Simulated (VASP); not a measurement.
# Sc in VASP: single point with LDA

Aim: the single point of Sc with LDA.

All numbers are computed with VASP 6.6.1; they aren't measurements. Logs are shortened: lines on timing, memory, paths and dates and some standing lists are left out, and cuts for length are marked.

### 1 The cell of the first run

The cell holds a slab with vacuum, 3 atoms: a = 3.120 Å, b = 3.120 Å, c = 24.833 Å, α = 90.00°, β = 90.00°, γ = 120.00°.

### 2 Single point, LDA

INCAR

```
PREC     = Accurate       # precision mode
ENCUT    = 400            # plane-wave cutoff, eV
EDIFF    = 1E-6           # SCF threshold, eV
ISMEAR   = 1              # smearing method
SIGMA    = 0.1            # smearing width, eV
LREAL    = False          # projectors in reciprocal space
LASPH    = True           # aspherical terms in the spheres
NELM     = 120            # most SCF steps
ALGO     = Normal         # electronic algorithm
ISIF     = 2              # what is computed and relaxed
LWAVE    = False          # write WAVECAR
LCHARG   = False          # write CHGCAR
LDIPOL   = True         
IDIPOL   = 3            
DIPOL    = 0.5 0.5 0.384
NBANDS   = 24             # bands
GGA_COMPAT= False        
NELMDL   = -8
```

KPOINTS

```
Automatic mesh
0
Gamma
  12 12 1
```

POSCAR

```
Sc
1.0
    3.1200732144      0.0000000000      0.0000000000
   -1.5600366072      2.7020626653      0.0000000000
    0.0000000000      0.0000000000     24.8330832732
Sc
3
Direct
    0.3333333333      0.6666666667      0.2818820331
    0.6666666667      0.3333333333      0.3817272141
    0.3333333333      0.6666666667      0.4879029718
```

Potentials or basis: VASP PAW LDA potentials, release 64 (Sc_sv).

The run is started by

```sh
$ cat potpaw_LDA.64/Sc_sv/POTCAR > POTCAR
$ mpirun -np 1 vasp_std > vasp.out
```

OUTCAR:

```text
PREC = Accurate
   ENCUT = 400
   EDIFF = 1E-6
   ISMEAR = 1
   LREAL = False
   LASPH = True
   NELM = 120
   ISIF = 2
   NELMDL = -8

 ion  position               nearest neighbor table
   1  0.333  0.667  0.282-   2 3.06   2 3.06   2 3.06
   2  0.667  0.333  0.382-   1 3.06   1 3.06   1 3.06   3 3.19   3 3.19   3 3.19
   3  0.333  0.667  0.488-   2 3.19   2 3.19   2 3.19

  LATTYP: Found a hexagonal cell.
 ALAT       =     3.1200732144
 C/A-ratio  =     7.9591347916

  Lattice vectors:

 A1 = (   3.1200732144,   0.0000000000,   0.0000000000)
 A2 = (  -1.5600366072,   2.7020626653,   0.0000000000)
 A3 = (   0.0000000000,   0.0000000000,  24.8330832732)

Analysis of symmetry for initial positions (statically):
=====================================================================
 Subroutine PRICEL returns:
 Original cell was already a primitive cell.

 Routine SETGRP: Setting up the symmetry group for a
 hexagonal supercell.

 Subroutine GETGRP returns: Found  6 space group operations
 (whereof  6 operations were pure point group operations)
 out of a pool of 24 trial point group operations.

The static configuration has the point symmetry C_3v.

Analysis of symmetry for dynamics (positions and initial velocities):
=====================================================================
 Subroutine PRICEL returns:
 Original cell was already a primitive cell.

 Routine SETGRP: Setting up the symmetry group for a
 hexagonal supercell.

 Subroutine GETGRP returns: Found  6 space group operations
 (whereof  6 operations were pure point group operations)
 out of a pool of 24 trial point group operations.

The dynamic configuration has the point symmetry C_3v.

 Subroutine INISYM returns: Found  6 space group operations
 (whereof  6 operations are pure point group operations),
 and found     1 'primitive' translations

----------------------------------------------------------------------------------------

                                     Primitive cell

  volume of cell :     209.3586

  direct lattice vectors                    reciprocal lattice vectors
     3.120073214  0.000000000  0.000000000     0.320505299  0.185043821  0.000000000
    -1.560036607  2.702062665  0.000000000     0.000000000  0.370087642  0.000000000
     0.000000000  0.000000000 24.833083273     0.000000000  0.000000000  0.040268862

  length of vectors
     3.120073214  3.120073214 24.833083273     0.370087642  0.370087642  0.040268862

  position of ions in fractional coordinates (direct lattice)
     0.333333333  0.666666667  0.281882033
     0.666666667  0.333333333  0.381727214
     0.333333333  0.666666667  0.487902972

  ion indices of the primitive-cell ions
   primitive index   ion index
                 1           1
                 2           2
                 3           3

----------------------------------------------------------------------------------------

 KPOINTS: Automatic mesh

Automatic generation of k-mesh.
 Grid dimensions read from file:
 generate k-points for:   12   12    1

 Generating k-lattice:

  Cartesian coordinates                     Fractional coordinates (reciprocal lattice)
     0.026708775  0.015420318  0.000000000     0.083333333  0.000000000  0.000000000
     0.000000000  0.030840637  0.000000000     0.000000000  0.083333333  0.000000000
     0.000000000  0.000000000  0.040268862     0.000000000  0.000000000  1.000000000

  Length of vectors
     0.030840637  0.030840637  0.040268862

  Shift w.r.t. Gamma in fractional coordinates (k-lattice)
     0.000000000  0.000000000  0.000000000

 Subroutine IBZKPT returns following result:
 ===========================================

 Found     19 irreducible k-points:

 Following reciprocal coordinates:
            Coordinates               Weight
  0.000000  0.000000  0.000000      1.000000
  0.083333  0.000000  0.000000      6.000000
  0.166667 -0.000000  0.000000      6.000000
  0.250000 -0.000000  0.000000      6.000000
  0.333333 -0.000000  0.000000      6.000000
  0.416667 -0.000000  0.000000      6.000000
[... 11 lines left out ...]
  0.333333  0.250000  0.000000     12.000000
  0.333333  0.333333  0.000000      2.000000
   k-points           NKPTS =     19   k-points in BZ     NKDIM =     19   number of bands    NBANDS=     24
   number of dos      NEDOS =    301   number of ions     NIONS =      3
   total plane-waves  NPLWV =  64800
   dimension x,y,z NGX =    20 NGY =   20 NGZ =  162
   dimension x,y,z NGXF=    40 NGYF=   40 NGZF=  324
   ions per type =               3
   NGX,Y,Z   is equivalent  to a cutoff of  10.66, 10.66, 10.85 a.u.
   NGXF,Y,Z  is equivalent  to a cutoff of  21.31, 21.31, 21.69 a.u.
 SYSTEM =  unknown system
   PREC   = accura    normal or accurate (medium, high low for compatibility)
   ISTART =      0    job   : 0-new  1-cont  2-samecut
   ICHARG =      2    charge: 1-file 2-atom 10-const
   ISPIN  =      1    spin polarized calculation?
   LNONCOLLINEAR =      F non collinear calculations
   LSORBIT =      F    spin-orbit coupling
   LASPH  =      T    aspherical Exc in radial PAW
   ENCUT  =  400.0 eV  29.40 Ry    5.42 a.u.   5.09  5.09 40.50*2*pi/ulx,y,z
   NELM   =    120;   NELMIN=  2; NELMDL= -8     # of ELM steps
   EDIFF  = 0.1E-05   stopping-criterion for ELM
   LREAL  =      F    real-space projection
   EDIFFG = 0.1E-04   stopping-criterion for IOM
   NSW    =      0    number of steps for IOM
   IBRION =     -1    ionic relax: 0-MD 1-quasi-New 2-CG
   NFREE  =      0    steps in history (QN), initial steepest desc. (CG)
   ISIF   =      2    stress and relaxation
   ISYM   =      2    0-nonsym 1-usesym 2-fastsym
   POTIM  = 0.5000    time-step for ionic-motion
   TEBEG  =    0.0;   TEEND  =   0.0 temperature during run
   PSTRESS=    0.0 pullay stress
   NELECT =      33.0000    total number of electrons
   NUPDOWN=      -1.0000    fix difference up-down
   EMIN   =  10.00;   EMAX   =-10.00  energy-range for DOS
   EFERMI =   0.00;   METHOD = LEGACY
   ISMEAR =     1;   SIGMA  =   0.10  broadening in eV -4-tet -1-fermi 0-gaus
   EFERMI_NEDOS =   21; number of points for ismear=-14 and -15
   IALGO  =     38    algorithm
   IMIX   =      4    mixing-type and parameters
     AMIX     =   0.40;   BMIX     =  1.00
     AMIX_MAG =   1.60;   BMIX_MAG =  1.00
  volume/ion in A,a.u.               =      69.79       470.94
  Fermi-wavevector in a.u.,A,eV,Ry     =   0.884333  1.671147 10.640368  0.782045
  Thomas-Fermi vector in A             =   2.005219
   LORBIT       =      0    0 simple, 1 ext, 2 COOP (PROOUT), +10 PAW based schemes
   GGA     = CA    functional components
   LHFCALC =     F    Hartree Fock is set to
   AEXX    =    0.0000 exact exchange contribution
   IVDW    =     0    specifies the selected vdW correction
   LEPSILON=     F    determine dielectric tensor
   LRPA    =     F    only Hartree local field effects (RPA)
 non-spin polarized calculation
 Methfessel and Paxton  Order N= 1 SIGMA  =   0.10
  energy-cutoff  :      400.00
  volume of cell :      209.36
 maximum number of plane-waves:      3835
   NGX = 11   NGY = 11   NGZ = 81

 dipolmoment           0.000000      0.000000     -0.017297 electrons x Angstroem

 number of electron      32.9999995 magnetization

 dipolmoment           0.000000      0.000000      0.006217 electrons x Angstroem

 Free energy of the ion-electron system (eV)
  ---------------------------------------------------
  ext. energy  EPLUGINS =         0.00000000
  ---------------------------------------------------
  free energy    TOTEN  =       -18.51977951 eV

  energy without entropy =      -18.51904059  energy(sigma->0) =      -18.51953320

 E-fermi :  -1.1275     XC(G=0):  -4.1515

 val. band max:       -1.1318999409   @ k =   0.0000   0.0000   0.0000
 cond. band min:      -1.1210211578   @ k =   0.1667   0.1667   0.0000
 fundamental gap:      0.0108787832
 Fermi energy:        -1.1275396645

 k-point     1 :       0.0000    0.0000    0.0000
  band No.  band energies     occupation
      1     -50.0291      2.00000
      2     -49.8812      2.00000
      3     -49.3977      2.00000
      4     -29.0946      2.00000
      5     -28.9664      2.00000
      6     -28.7443      2.00000
[... 16 lines left out ...]
     23       0.4953     -0.00000
     24       0.8955      0.00000

 k-point     2 :       0.0833    0.0000    0.0000
  band No.  band energies     occupation
      1     -50.0241      2.00000
      2     -49.8761      2.00000
      3     -49.3929      2.00000
      4     -29.0874      2.00000
      5     -28.9610      2.00000
      6     -28.7781      2.00000
[... 16 lines left out ...]
     23       0.6250     -0.00000
     24       0.8025     -0.00000

 k-point     3 :       0.1667   -0.0000    0.0000
  band No.  band energies     occupation
      1     -50.0107      2.00000
      2     -49.8623      2.00000
      3     -49.3799      2.00000
      4     -29.0681      2.00000
      5     -28.9472      2.00000
      6     -28.8685      2.00000
[... 16 lines left out ...]
     23       0.8580     -0.00000
     24       0.9957      0.00000
[... 379 lines left out ...]
 k-point    18 :       0.3333    0.2500    0.0000
  band No.  band energies     occupation
      1     -49.9485      2.00000
      2     -49.7982      2.00000
      3     -49.3198      2.00000
      4     -29.1439      2.00000
      5     -29.0210      2.00000
      6     -29.0007      2.00000
[... 16 lines left out ...]
     23       1.1338      0.00000
     24       1.9378      0.00000

 k-point    19 :       0.3333    0.3333    0.0000
  band No.  band energies     occupation
      1     -49.9461      2.00000
      2     -49.7956      2.00000
      3     -49.3174      2.00000
      4     -29.0878      2.00000
      5     -29.0806      2.00000
      6     -28.9863      2.00000
[... 16 lines left out ...]
     23       1.2117      0.00000
     24       1.9582      0.00000

------------------------ aborting loop because EDIFF is reached ----------------------------------------

 vacuum level on the upper side and lower side of the slab       (xc-potential included)        -0.172        -0.305

  FORCE on cell =-STRESS in cart. coord.  units (eV):
  Direction    XX          YY          ZZ          XY          YZ          ZX
  --------------------------------------------------------------------------------------
  -------------------------------------------------------------------------------------
  Total        0.5690757      0.5690757     -0.7253301      0.0000000     -0.0000000     -0.0000000
  in kB        4.3550160      4.3550160     -5.5507979      0.0000000     -0.0000000     -0.0000000
  external PRESSURE =       1.0530780 kB  Pullay stress =       0.0000000 kB

 VOLUME and BASIS-vectors are now :
 -----------------------------------------------------------------------------
  energy-cutoff  :      400.00
  volume of cell :      209.36
      direct lattice vectors                 reciprocal lattice vectors
     3.120073214  0.000000000  0.000000000     0.320505299  0.185043821  0.000000000
    -1.560036607  2.702062665  0.000000000     0.000000000  0.370087642  0.000000000
     0.000000000  0.000000000 24.833083273     0.000000000  0.000000000  0.040268862

 POSITION                                       TOTAL-FORCE (eV/Angst)
 -----------------------------------------------------------------------------------
     -0.00000      1.80138      7.00000        -0.000000      0.000000     -0.009771
      1.56004      0.90069      9.47946         0.000000     -0.000000      0.271032
     -0.00000      1.80138     12.11614        -0.000000      0.000000     -0.261261
 -----------------------------------------------------------------------------------
    total drift:                                0.000000     -0.000000     -0.000471

  FREE ENERGIE OF THE ION-ELECTRON SYSTEM (eV)
  ---------------------------------------------------
  free  energy   TOTEN  =       -18.5197795107 eV

  energy  without entropy=      -18.5190405862  energy(sigma->0) =      -18.51953320

 vacuum level on the upper side and lower side of the slab         2.477         2.341
```

It took 2.1 min on 1 thread of Intel Xeon 8481C, shared host; peak memory 0.22 GiB.

Results:

- Free energy: -18.5198 eV
- Largest force: 0.271 eV/Å
- Band gap on the k mesh: zero (an odd number of electrons rules out a gap without spin polarisation)

Forces in eV/Å, atoms in the order of the input:
```
Sc   0.000  0.000 -0.010
Sc   0.000  0.000  0.271
Sc   0.000  0.000 -0.261
```
